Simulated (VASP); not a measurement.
Set up this calculation in VASP 6.6.1, as the native input.

- Task: single point
- Functional: PBE
- Potentials or basis: VASP PAW PBE potentials, release 64 (Ga_d, P)
- Cutoff: 500 eV
- k mesh: 9 × 9 × 9
- Occupations: gaussian, width 0.02 eV
- Spin: no spin polarisation
- Dipole correction: no
- Further INCAR settings: ALGO = Normal; EDIFF = 1e-06; NBANDS = 16

The structure of GaP lies in POSCAR:

```
GaP
1.0
    4.0500342335      0.0000000000      0.0000000000
   -2.0250171167      3.5074325324      0.0000000000
    2.0250171167     -1.1691441775      3.1291143127
Ga P
1 1
Direct
    0.0021200199     -0.0021200199     -0.0063600597
    0.7478799801      0.2521200199      0.7563600597
```

These files were run (other wordings do the same):

INCAR

```
PREC     = Accurate       # precision mode
ENCUT    = 500            # plane-wave cutoff, eV
EDIFF    = 1E-6           # SCF threshold, eV
ISMEAR   = 0              # smearing method
SIGMA    = 0.02           # smearing width, eV
LREAL    = F              # projectors in reciprocal space
LASPH    = T              # aspherical terms in the spheres
NELM     = 120            # most SCF steps
ALGO     = Normal         # electronic algorithm
ISIF     = 2              # what is computed and relaxed
LWAVE    = F              # write WAVECAR
LCHARG   = F              # write CHGCAR
GGA      = PE             # functional
NBANDS   = 16             # bands
GGA_COMPAT= F
```

KPOINTS

```
regular mesh
0
Gamma
  9 9 9
```

Potentials or basis: VASP PAW PBE potentials, release 64 (Ga_d, P).

Command:

```console
$ cat potpaw_PBE.64/Ga_d/POTCAR potpaw_PBE.64/P/POTCAR > POTCAR
$ mpirun -np 1 vasp_std > vasp.out
```

It gave:

- Pressure: -4.1 GPa
- Band gap on the k mesh: 0.77 eV (least direct gap 0.83 eV)

Caveat: the stress differs along the axes, from -6 to 0 GPa; semilocal functionals underestimate gaps, and a narrow one can read as zero.

Run time: 46 s on 1 thread of Intel Xeon 8259CL (shared host), peak memory 0.17 GiB.
